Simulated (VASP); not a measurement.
# Ir12S in VASP: single point with PBE+D3(BJ)

Aim: the single point of Ir12S with PBE+D3(BJ).

Everything below comes from runs of VASP 6.6.1. Logs are shortened: lines on timing, memory, paths and dates and some standing lists are left out, and cuts for length are marked.

## Step 1: The cell of the first run

The cell holds a slab with vacuum, 13 atoms: a = 5.431 Å, b = 5.431 Å, c = 21.001 Å, α = 90.00°, β = 90.00°, γ = 90.00°.

## Step 2: Single point, PBE+D3(BJ)

File INCAR:

```
PREC = Accurate
ENCUT = 520
EDIFF = 1E-6
ISMEAR = 0
SIGMA = 0.1
LREAL = F
LASPH = T
NELM = 60
ALGO = Normal
ISIF = 2
LWAVE = F
LCHARG = F
LDIPOL = T
IDIPOL = 3
DIPOL = 0.5 0.5 0.295
GGA = PE
IVDW = 12
NBANDS = 69
```

File KPOINTS:

```
regular mesh
0
Gamma
  5 5 1
```

File POSCAR:

```
Ir12S
1.0
    5.4309029918      0.0000000000      0.0000000000
    0.0000000000      5.4309029918      0.0000000000
    0.0000000000      0.0000000000     21.0013955423
Ir S
12 1
Direct
    0.2500000000      0.2500000000      0.1904635333
    0.2500000000      0.7500000000      0.1904635333
    0.7500000000      0.2500000000      0.1904635333
    0.7500000000      0.7500000000      0.1904635333
    0.0000000000      0.0000000000      0.2785823619
    0.0000000000      0.5000000000      0.2785823619
    0.5000000000      0.0000000000      0.2785823619
    0.5000000000      0.5000000000      0.2785823619
    0.2500000000      0.2500000000      0.3667087517
    0.2500000000      0.7500000000      0.3667087517
    0.7500000000      0.2500000000      0.3667087517
    0.7500000000      0.7500000000      0.3667087517
    0.2500000000      0.5000000000      0.4857484600
```

Potentials or basis: VASP PAW PBE potentials, release 64 (Ir, S).

Command:

```sh
$ cat potpaw_PBE.64/Ir/POTCAR potpaw_PBE.64/S/POTCAR > POTCAR
$ mpirun -np 1 vasp_std > vasp.out
```

OUTCAR:

```text
PREC = Accurate
   ENCUT = 520
   EDIFF = 1E-6
   ISMEAR = 0
   LREAL = F
   LASPH = T
   NELM = 60
   ISIF = 2
   GGA = PE
   IVDW = 12
 IVDW          = 12

 ion  position               nearest neighbor table
   1  0.250  0.250  0.190-   5 2.67   6 2.67   7 2.67   8 2.67   2 2.72   3 2.72   2 2.72   3 2.72

   2  0.250  0.750  0.190-   5 2.67   6 2.67   7 2.67   8 2.67   1 2.72   4 2.72   1 2.72   4 2.72

   3  0.750  0.250  0.190-   5 2.67   6 2.67   7 2.67   8 2.67   1 2.72   4 2.72   4 2.72   1 2.72
[... 4 lines left out ...]
                             6 2.72   7 2.72   6 2.72   7 2.72
   6  0.000  0.500  0.279-   1 2.67   2 2.67   3 2.67   4 2.67   9 2.67  10 2.67  11 2.67  12 2.67
                             5 2.72   8 2.72   5 2.72   8 2.72
   7  0.500  0.000  0.279-   1 2.67   2 2.67   3 2.67   4 2.67   9 2.67  10 2.67  11 2.67  12 2.67
                             5 2.72   8 2.72   8 2.72   5 2.72
   8  0.500  0.500  0.279-   1 2.67   2 2.67   3 2.67   4 2.67   9 2.67  10 2.67  11 2.67  12 2.67
                             6 2.72   7 2.72   7 2.72   6 2.72
   9  0.250  0.250  0.367-   5 2.67   6 2.67   7 2.67   8 2.67  10 2.72  11 2.72  10 2.72  11 2.72
                            13 2.84
  10  0.250  0.750  0.367-   5 2.67   6 2.67   7 2.67   8 2.67   9 2.72  12 2.72   9 2.72  12 2.72
                            13 2.84
  11  0.750  0.250  0.367-   5 2.67   6 2.67   7 2.67   8 2.67   9 2.72  12 2.72  12 2.72   9 2.72

  12  0.750  0.750  0.367-   5 2.67   6 2.67   7 2.67   8 2.67  10 2.72  11 2.72  11 2.72  10 2.72

  13  0.250  0.500  0.486-   9 2.84  10 2.84

  LATTYP: Found a simple tetragonal cell.
 ALAT       =     5.4309029918
 C/A-ratio  =     3.8670172481

  Lattice vectors:

 A1 = (   5.4309029918,   0.0000000000,   0.0000000000)
 A2 = (   0.0000000000,   5.4309029918,   0.0000000000)
 A3 = (   0.0000000000,   0.0000000000,  21.0013955423)

Analysis of symmetry for initial positions (statically):
=====================================================================
 Subroutine PRICEL returns:
 Original cell was already a primitive cell.

 Routine SETGRP: Setting up the symmetry group for a
 simple tetragonal supercell.

 Subroutine GETGRP returns: Found  4 space group operations
 (whereof  2 operations were pure point group operations)
 out of a pool of 16 trial point group operations.

The static configuration has the point symmetry C_1h.
 The point group associated with its full space group is C_2v.

Analysis of symmetry for dynamics (positions and initial velocities):
=====================================================================
 Subroutine PRICEL returns:
 Original cell was already a primitive cell.

 Routine SETGRP: Setting up the symmetry group for a
 simple tetragonal supercell.

 Subroutine GETGRP returns: Found  4 space group operations
 (whereof  2 operations were pure point group operations)
 out of a pool of 16 trial point group operations.

The dynamic configuration has the point symmetry C_1h.
 The point group associated with its full space group is C_2v.

 Subroutine INISYM returns: Found  4 space group operations
 (whereof  2 operations are pure point group operations),
 and found     1 'primitive' translations

----------------------------------------------------------------------------------------

                                     Primitive cell

  volume of cell :     619.4300

  direct lattice vectors                    reciprocal lattice vectors
     5.430902992  0.000000000  0.000000000     0.184131442  0.000000000  0.000000000
     0.000000000  5.430902992  0.000000000     0.000000000  0.184131442  0.000000000
     0.000000000  0.000000000 21.001395542     0.000000000  0.000000000  0.047615883

  length of vectors
     5.430902992  5.430902992 21.001395542     0.184131442  0.184131442  0.047615883

  position of ions in fractional coordinates (direct lattice)
     0.250000000  0.250000000  0.190463533
     0.250000000  0.750000000  0.190463533
     0.750000000  0.250000000  0.190463533
     0.750000000  0.750000000  0.190463533
     0.000000000  0.000000000  0.278582362
     0.000000000  0.500000000  0.278582362
     0.500000000  0.000000000  0.278582362
     0.500000000  0.500000000  0.278582362
     0.250000000  0.250000000  0.366708752
     0.250000000  0.750000000  0.366708752
     0.750000000  0.250000000  0.366708752
     0.750000000  0.750000000  0.366708752
[... 39 lines left out ...]
 Subroutine IBZKPT returns following result:
 ===========================================

 Found      9 irreducible k-points:

 Following reciprocal coordinates:
            Coordinates               Weight
  0.000000  0.000000  0.000000      1.000000
  0.200000  0.000000  0.000000      2.000000
  0.000000  0.200000  0.000000      2.000000
  0.400000  0.000000  0.000000      2.000000
  0.000000  0.400000  0.000000      2.000000
  0.200000  0.200000  0.000000      4.000000
  0.400000  0.200000  0.000000      4.000000
 -0.200000  0.400000  0.000000      4.000000
  0.400000  0.400000  0.000000      4.000000
   k-points           NKPTS =      9   k-points in BZ     NKDIM =      9   number of bands    NBANDS=     69
   number of dos      NEDOS =    301   number of ions     NIONS =     13
   total plane-waves  NPLWV = 256000
   dimension x,y,z NGX =    40 NGY =   40 NGZ =  160
   dimension x,y,z NGXF=    80 NGYF=   80 NGZF=  320
   ions per type =              12   1
   NGX,Y,Z   is equivalent  to a cutoff of  12.24, 12.24, 12.67 a.u.
   NGXF,Y,Z  is equivalent  to a cutoff of  24.49, 24.49, 25.33 a.u.
 SYSTEM =  unknown system
   PREC   = accura    normal or accurate (medium, high low for compatibility)
   ISTART =      0    job   : 0-new  1-cont  2-samecut
   ICHARG =      2    charge: 1-file 2-atom 10-const
   ISPIN  =      1    spin polarized calculation?
   LNONCOLLINEAR =      F non collinear calculations
   LSORBIT =      F    spin-orbit coupling
   LASPH  =      T    aspherical Exc in radial PAW
   ENCUT  =  520.0 eV  38.22 Ry    6.18 a.u.  10.10 10.10 39.05*2*pi/ulx,y,z
   NELM   =     60;   NELMIN=  2; NELMDL= -5     # of ELM steps
   EDIFF  = 0.1E-05   stopping-criterion for ELM
   LREAL  =      F    real-space projection
   EDIFFG = 0.1E-04   stopping-criterion for IOM
   NSW    =      0    number of steps for IOM
   IBRION =     -1    ionic relax: 0-MD 1-quasi-New 2-CG
   NFREE  =      0    steps in history (QN), initial steepest desc. (CG)
   ISIF   =      2    stress and relaxation
   ISYM   =      2    0-nonsym 1-usesym 2-fastsym
   POTIM  = 0.5000    time-step for ionic-motion
   TEBEG  =    0.0;   TEEND  =   0.0 temperature during run
   PSTRESS=    0.0 pullay stress
   NELECT =     114.0000    total number of electrons
   NUPDOWN=      -1.0000    fix difference up-down
   EMIN   =  10.00;   EMAX   =-10.00  energy-range for DOS
   EFERMI =   0.00;   METHOD = LEGACY
   ISMEAR =     0;   SIGMA  =   0.10  broadening in eV -4-tet -1-fermi 0-gaus
   EFERMI_NEDOS =   21; number of points for ismear=-14 and -15
   IALGO  =     38    algorithm
   IMIX   =      4    mixing-type and parameters
     AMIX     =   0.40;   BMIX     =  1.00
     AMIX_MAG =   1.60;   BMIX_MAG =  1.00
  volume/ion in A,a.u.               =      47.65       321.55
  Fermi-wavevector in a.u.,A,eV,Ry     =   0.931206  1.759724 11.798215  0.867144
  Thomas-Fermi vector in A             =   2.057675
   LORBIT       =      0    0 simple, 1 ext, 2 COOP (PROOUT), +10 PAW based schemes
   GGA     = PE    functional components
   LHFCALC =     F    Hartree Fock is set to
   AEXX    =    0.0000 exact exchange contribution
   IVDW    =    12    specifies the selected vdW correction
   LEPSILON=     F    determine dielectric tensor
   LRPA    =     F    only Hartree local field effects (RPA)
 non-spin polarized calculation
 Gauss-broadening in eV      SIGMA  =   0.10
  energy-cutoff  :      520.00
  volume of cell :      619.43
 maximum number of plane-waves:     16712
   NGX = 21   NGY = 21   NGZ = 79

 dipolmoment           0.000000      0.000000     -0.054758 electrons x Angstroem

 number of electron     113.9999979 magnetization

 dipolmoment           0.000000      0.000000      0.135827 electrons x Angstroem

 Free energy of the ion-electron system (eV)
  ---------------------------------------------------
  ext. energy  EPLUGINS =         0.00000000
  ---------------------------------------------------
  free energy    TOTEN  =       -99.82334955 eV

  energy without entropy =      -99.75835157  energy(sigma->0) =      -99.79085056

 E-fermi :  -1.0261     XC(G=0):  -5.1968

 val. band max:       -1.0604920862   @ k =   0.4000   0.0000   0.0000
 cond. band min:      -1.0226990492   @ k =   0.0000   0.0000   0.0000
 fundamental gap:      0.0377930371
 Fermi energy:        -1.0261361428

 k-point     1 :       0.0000    0.0000    0.0000
  band No.  band energies     occupation
      1     -12.2214      2.00000
      2     -10.9066      2.00000
      3      -8.4426      2.00000
      4      -8.4401      2.00000
      5      -8.3832      2.00000
      6      -8.2201      2.00000
[... 637 lines left out ...]
     68      -0.0414      0.00000
     69       0.1452      0.00000

------------------------ aborting loop because EDIFF is reached ----------------------------------------

 vacuum level on the upper side and lower side of the slab       (xc-potential included)         0.235        -0.577

 Edisp (eV)   -5.72441

 E8    (eV) :    -2.7796

  FORCE on cell =-STRESS in cart. coord.  units (eV):
  Direction    XX          YY          ZZ          XY          YZ          ZX
  --------------------------------------------------------------------------------------
  -------------------------------------------------------------------------------------
  Total     -10.21150   -12.45452    -8.99702     0.00000     0.00000     0.00000
  in kB     -26.41239   -32.21404   -23.27110     0.00000     0.00000     0.00000
  external pressure =      -27.30 kB  Pullay stress =        0.00 kB

 VOLUME and BASIS-vectors are now :
 -----------------------------------------------------------------------------
  energy-cutoff  :      520.00
  volume of cell :      619.43
      direct lattice vectors                 reciprocal lattice vectors
     5.430902992  0.000000000  0.000000000     0.184131442  0.000000000  0.000000000
     0.000000000  5.430902992  0.000000000     0.000000000  0.184131442  0.000000000
     0.000000000  0.000000000 21.001395542     0.000000000  0.000000000  0.047615883

 POSITION                                       TOTAL-FORCE (eV/Angst)
 -----------------------------------------------------------------------------------
      1.35773      1.35773      4.00000        -0.000000     -0.069129      0.011212
      1.35773      4.07318      4.00000        -0.000000      0.069129      0.011212
      4.07318      1.35773      4.00000        -0.000000      0.053557     -0.194181
      4.07318      4.07318      4.00000        -0.000000     -0.053557     -0.194181
      0.00000      0.00000      5.85062         0.114990      0.000000      0.332155
      0.00000      2.71545      5.85062         0.171820      0.000000     -0.183538
      2.71545      0.00000      5.85062        -0.114990      0.000000      0.332155
      2.71545      2.71545      5.85062        -0.171820      0.000000     -0.183538
      1.35773      1.35773      7.70140         0.000000      0.545712      1.821177
      1.35773      4.07318      7.70140         0.000000     -0.545712      1.821177
      4.07318      1.35773      7.70140        -0.000000     -0.087578      0.142228
      4.07318      4.07318      7.70140        -0.000000      0.087578      0.142228
      1.35773      2.71545     10.20140        -0.000000      0.000000     -3.858106
 -----------------------------------------------------------------------------------
    total drift:                                0.000000      0.000000     -0.000819

  FREE ENERGIE OF THE ION-ELECTRON SYSTEM (eV)
  ---------------------------------------------------
  free  energy   TOTEN  =      -105.5477554924 eV

  energy  without entropy=     -105.4827575147  energy(sigma->0) =     -105.51525650

 vacuum level on the upper side and lower side of the slab         4.931         4.100
```

It took 20 min on 1 thread of Intel Xeon 6975P-C (Granite Rapids), shared host; peak memory 0.67 GiB.

Results:

* Free energy: -105.5478 eV
* Largest force: 3.858 eV/Å
* Band gap on the k mesh: zero (bands 57 and 58 overlap by 1.15 eV)
* Dispersion energy per atom: -0.440 eV

Forces on the atoms (eV/Å):
```
Ir   0.000 -0.069  0.011
Ir   0.000  0.069  0.011
Ir   0.000  0.054 -0.194
Ir   0.000 -0.054 -0.194
Ir   0.115  0.000  0.332
Ir   0.172  0.000 -0.184
Ir  -0.115  0.000  0.332
Ir  -0.172  0.000 -0.184
Ir   0.000  0.546  1.821
Ir   0.000 -0.546  1.821
Ir   0.000 -0.088  0.142
Ir   0.000  0.088  0.142
S    0.000  0.000 -3.858
```

Levels at points of the mesh, in eV from the Fermi level:
```tsv
k point	band 54	band 55	band 56	band 57	band 58	band 59	band 60	band 61
(0.00, 0.00, 0.00)	0.37	0.41	0.50	0.63	0.64	0.71	0.84	0.93
```

Caveat: spin-orbit coupling is left out, which moves the levels of the heavy elements.

The gap in the log of VASP goes by the Fermi energy; the results here count the filled bands.